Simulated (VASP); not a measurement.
# Cr (Im-3m) in VASP: notebook

Runs on Cr. Level: PBEsol. Tasks: single point.

Everything below comes from runs of VASP 6.6.1. Logs are shortened: lines on timing, memory, paths and dates and some standing lists are left out, and cuts for length are marked.

## (1) The cell of the first run

The structure is cubic, space group Im-3m (No. 229). Conventional cell: a = 2.840 Å, b = 2.840 Å, c = 2.840 Å, α = 90.00°, β = 90.00°, γ = 90.00°. Cr (site symmetry m-3m) has 14 Cr at 2.46 to 2.84 Å within 3.2 Å.

## (2) Single point, PBEsol, collinear spin, ferromagnetic start

Contents of INCAR:

```
PREC = Accurate
ENCUT = 520
EDIFF = 1E-7
ISMEAR = 0
SIGMA = 0.1
LREAL = False
LASPH = True
NELM = 150
ALGO = Fast
ISIF = 2
LWAVE = False
LCHARG = False
ISPIN = 2
MAGMOM = 3
LORBIT = 11
LMAXMIX = 4
GGA = PS
NBANDS = 16
```

Contents of KPOINTS:

```
regular mesh
0
Gamma
  8 8 8
```

Contents of POSCAR:

```
Cr
1.0
   -1.4199682872      1.4199682872      1.4199682872
    1.4199682872     -1.4199682872      1.4199682872
    1.4199682872      1.4199682872     -1.4199682872
Cr
1
Direct
    0.0000000000      0.0000000000      0.0000000000
```

Potentials or basis: VASP PAW PBE potentials, release 64 (Cr_pv).

Command:

```bash
cat potpaw_PBE.64/Cr_pv/POTCAR > POTCAR
mpirun -np 1 vasp_std > vasp.out
```

OUTCAR:

```text
PREC = Accurate
   ENCUT = 520
   EDIFF = 1E-7
   ISMEAR = 0
   LREAL = False
   LASPH = True
   NELM = 150
   ISIF = 2
   ISPIN = 2
   LORBIT = 11
   GGA = PS

 ion  position               nearest neighbor table
   1  0.000  0.000  0.000-

  LATTYP: Found a body centered cubic cell.
 ALAT       =     2.8399365744

  Lattice vectors:

 A1 = (  -1.4199682872,   1.4199682872,   1.4199682872)
 A2 = (   1.4199682872,  -1.4199682872,   1.4199682872)
 A3 = (   1.4199682872,   1.4199682872,  -1.4199682872)

Analysis of symmetry for initial positions (statically):
=====================================================================
 Subroutine PRICEL returns:
 Original cell was already a primitive cell.

 Routine SETGRP: Setting up the symmetry group for a
 body centered cubic supercell.

 Subroutine GETGRP returns: Found 48 space group operations
 (whereof 48 operations were pure point group operations)
 out of a pool of 48 trial point group operations.

The static configuration has the point symmetry O_h .

Analysis of symmetry for dynamics (positions and initial velocities):
=====================================================================
 Subroutine PRICEL returns:
 Original cell was already a primitive cell.

 Routine SETGRP: Setting up the symmetry group for a
 body centered cubic supercell.

 Subroutine GETGRP returns: Found 48 space group operations
 (whereof 48 operations were pure point group operations)
 out of a pool of 48 trial point group operations.

The dynamic configuration has the point symmetry O_h .

Analysis of structural, dynamic, and magnetic symmetry:
=====================================================================
 Subroutine PRICEL returns:
 Original cell was already a primitive cell.

 Routine SETGRP: Setting up the symmetry group for a
 body centered cubic supercell.

 Subroutine GETGRP returns: Found 48 space group operations
 (whereof 48 operations were pure point group operations)
 out of a pool of 48 trial point group operations.

The overall configuration has the point symmetry O_h .

 Subroutine INISYM returns: Found 48 space group operations
 (whereof 48 operations are pure point group operations),
 and found     1 'primitive' translations

----------------------------------------------------------------------------------------

                                     Primitive cell

  volume of cell :      11.4524

  direct lattice vectors                    reciprocal lattice vectors
    -1.419968287  1.419968287  1.419968287     0.000000000  0.352120540  0.352120540
     1.419968287 -1.419968287  1.419968287     0.352120540  0.000000000  0.352120540
     1.419968287  1.419968287 -1.419968287     0.352120540  0.352120540  0.000000000
[... 104 lines left out ...]
  Fermi-wavevector in a.u.,A,eV,Ry     =   1.662787  3.142212 37.618209  2.764860
  Thomas-Fermi vector in A             =   2.749617
   LORBIT       =     11    0 simple, 1 ext, 2 COOP (PROOUT), +10 PAW based schemes
   GGA     = PS    functional components
   LHFCALC =     F    Hartree Fock is set to
   AEXX    =    0.0000 exact exchange contribution
   IVDW    =     0    specifies the selected vdW correction
   LEPSILON=     F    determine dielectric tensor
   LRPA    =     F    only Hartree local field effects (RPA)
 spin polarized calculation
 RMM-DIIS sequential band-by-band and
 Gauss-broadening in eV      SIGMA  =   0.10
  energy-cutoff  :      520.00
  volume of cell :       11.45
 maximum number of plane-waves:       321
   NGX =  9   NGY =  9   NGZ =  9

 number of electron      12.0000000 magnetization       0.0000643

 number of electron      12.0000000 magnetization      -0.0000135

 Free energy of the ion-electron system (eV)
  ---------------------------------------------------
  ext. energy  EPLUGINS =         0.00000000
  ---------------------------------------------------
  free energy    TOTEN  =       -10.23190914 eV

  energy without entropy =      -10.23145925  energy(sigma->0) =      -10.23168419

 E-fermi :  10.7578     XC(G=0): -13.8881

 val. band max:       10.6023477480   @ k =   0.3750   0.0000   0.0000
 cond. band min:      10.9157866533   @ k =  -0.2500   0.2500   0.1250
 fundamental gap:      0.3134389053
 Fermi energy:        10.7577755563

 spin component 1

 k-point     1 :       0.0000    0.0000    0.0000
  band No.  band energies     occupation
      1     -31.6600      1.00000
      2     -31.6600      1.00000
      3     -31.6600      1.00000
      4       3.0315      1.00000
      5      10.0004      1.00000
      6      10.0004      1.00000
[... 435 lines left out ...]
      5       8.1489      1.00000
      6      10.5271      0.99945
[... 8 lines left out ...]
     15      43.2354      0.00000
     16      43.3682      0.00000

 [... further k-points ...]

 spin component 2

 k-point     1 :       0.0000    0.0000    0.0000
  band No.  band energies     occupation
      1     -31.6600      1.00000
      2     -31.6600      1.00000
      3     -31.6600      1.00000
      4       3.0314      1.00000
      5      10.0004      1.00000
      6      10.0004      1.00000
[... 435 lines left out ...]
      5       8.1489      1.00000
      6      10.5271      0.99945
[... 8 lines left out ...]
     15      43.2355      0.00000
     16      43.3683      0.00000

 [... further k-points ...]

------------------------ aborting loop because EDIFF is reached ----------------------------------------

  FORCE on cell =-STRESS in cart. coord.  units (eV):
  Direction    XX          YY          ZZ          XY          YZ          ZX
  --------------------------------------------------------------------------------------
  -------------------------------------------------------------------------------------
  Total       -0.5066579     -0.5066579     -0.5066579      0.0000000     -0.0000000      0.0000000
  in kB      -70.8809348    -70.8809348    -70.8809348      0.0000000     -0.0000000      0.0000000
  external PRESSURE =     -70.8809348 kB  Pullay stress =       0.0000000 kB

 VOLUME and BASIS-vectors are now :
 -----------------------------------------------------------------------------
  energy-cutoff  :      520.00
  volume of cell :       11.45
      direct lattice vectors                 reciprocal lattice vectors
    -1.419968287  1.419968287  1.419968287     0.000000000  0.352120540  0.352120540
     1.419968287 -1.419968287  1.419968287     0.352120540  0.000000000  0.352120540
     1.419968287  1.419968287 -1.419968287     0.352120540  0.352120540  0.000000000

 POSITION                                       TOTAL-FORCE (eV/Angst)
 -----------------------------------------------------------------------------------
      0.00000      0.00000      0.00000         0.000000     -0.000000      0.000000
 -----------------------------------------------------------------------------------
    total drift:                                0.000000     -0.000000      0.000000

  FREE ENERGIE OF THE ION-ELECTRON SYSTEM (eV)
  ---------------------------------------------------
  free  energy   TOTEN  =       -10.2319091393 eV

  energy  without entropy=      -10.2314592496  energy(sigma->0) =      -10.23168419

 total charge

# of ion       s       p       d       tot
------------------------------------------
    1        0.435   6.423   4.211  11.069

 magnetization (x)

# of ion       s       p       d       tot
------------------------------------------
    1        0.000   0.000   0.000   0.000
```

stdout:

```text
POSCAR found type information on POSCAR Cr
 POSCAR found :  1 types and       1 ions
 scaLAPACK will be used
 -----------------------------------------------------------------------------
|                                                                             |
|                                                                             |
|     You enforced a specific xc type in the INCAR file but a different       |
|     I HOPE YOU KNOW WHAT YOU ARE DOING!                                     |
|                                                                             |
 -----------------------------------------------------------------------------

 LDA part: xc-table for (Slater+PW92), standard interpolation
 POSCAR, INCAR and KPOINTS ok, starting setup
 FFT: planning ... GRIDC
 FFT: planning ... GRID_SOFT
 FFT: planning ... GRID
 WAVECAR not read
 entering main loop
```

Run time: 11 s. Hardware: 1 thread of AMD EPYC 7R13 (Zen 3), shared host; peak memory 0.1 GiB.

What came out:

```yaml
Free_energy: -10.2319 eV
Pressure: -7.1 GPa
Band_gap_on_the_k_mesh: zero (filled and empty bands overlap)
Net_moment: 0.00 μB per cell
Valence_electrons_inside_the_program's_atomic_spheres: Cr 11.07
```

Levels at points of the mesh, in eV from the Fermi level:
Spin up:
| k point | band 4 | band 5 | band 6 | band 7 | band 8 | band 9 |
| --- | --- | --- | --- | --- | --- | --- |
| (0.00, 0.00, 0.00) | -7.73 | -0.76 | -0.76 | -0.76 | 1.29 | 1.29 |
| (0.50, 0.00, 0.00) | -4.32 | -2.33 | 1.30 | 1.31 | 1.63 | 3.05 |
| (0.50, 0.50, 0.50) | -4.23 | -4.23 | 2.65 | 2.65 | 2.65 | 7.22 |
Spin down:
```tsv
k point	band 3	band 4	band 5	band 6	band 7	band 8	band 9	band 10
(0.00, 0.00, 0.00)	-42.42	-7.73	-0.76	-0.76	-0.76	1.29	1.29	7.22
(0.50, 0.00, 0.00)	-42.42	-4.32	-2.33	1.30	1.31	1.63	3.05	7.22
(0.50, 0.50, 0.50)	-43.07	-4.23	-4.23	2.65	2.65	2.65	7.22	10.83
```

Caveat: the k points lie up to 0.39 Å⁻¹ apart; the starting moments collapsed, and a magnetic state may lie lower; the PAW data sets were made with another functional, which shifts forces and pressure a little.

## (3) Single point, PBEsol

This run uses another cell than the first one, of 11.14 Å³/atom, 0.973 times its volume.

Contents of INCAR:

```
SYSTEM = Cr
ALGO     = Normal         ! electronic algorithm
EDIFF    = 1E-6           ! SCF threshold, eV
ENCUT    = 520            ! plane-wave cutoff, eV
GGA      = PS             ! functional
ISIF     = 2              ! what is computed and relaxed
ISMEAR   = 0              ! smearing method
LASPH    = .True.         ! aspherical terms in the spheres
LCHARG   = .False.        ! write CHGCAR
LREAL    = .False.        ! projectors in reciprocal space
LWAVE    = .False.        ! write WAVECAR
NBANDS   = 12             ! bands
NELM     = 80             ! most SCF steps
PREC     = Accurate       ! precision mode
SIGMA    = 0.1            ! smearing width, eV
```

Contents of KPOINTS:

```
k-points
0
Gamma
  20 20 20
  0 0 0
```

Contents of POSCAR:

```
Cr
1.0
   -1.4070017012      1.4070017012      1.4070017012
    1.4070017012     -1.4070017012      1.4070017012
    1.4070017012      1.4070017012     -1.4070017012
Cr
1
Direct
    0.0000000000      0.0000000000      0.0000000000
```

Potentials or basis: VASP PAW PBE potentials, release 64 (Cr_pv).

Command:

```bash
cat potpaw_PBE.64/Cr_pv/POTCAR > POTCAR
mpirun -np 1 vasp_std > vasp.out
```

It took 21 s on 1 thread of AMD EPYC 7R13 (Zen 3), shared host; peak memory 0.11 GiB.

It converged, with:

* Free energy: -10.2456 eV
* Pressure: -0.5 GPa
* Band gap on the k mesh: zero (band 6 reaches 13.94 eV, above the bottom of band 7 at 10.39 eV)

Levels at points of the mesh, in eV from the Fermi level:
```csv
k point,band 3,band 4,band 5,band 6,band 7,band 8,band 9,band 10
"(0.00, 0.00, 0.00)",-42.55,-8.03,-0.97,-0.97,-0.97,1.15,1.15,7.09
"(0.50, 0.00, 0.00)",-42.56,-4.66,-2.61,1.17,1.18,1.51,3.00,7.09
"(0.50, 0.50, 0.50)",-43.26,-4.59,-4.59,2.58,2.58,2.58,7.09,10.88
```

Caveat: the PAW data sets were made with another functional, which shifts forces and pressure a little; the run has no spin polarisation. Spin polarisation is off, so any magnetic state and its effect on volume and gap are missing.
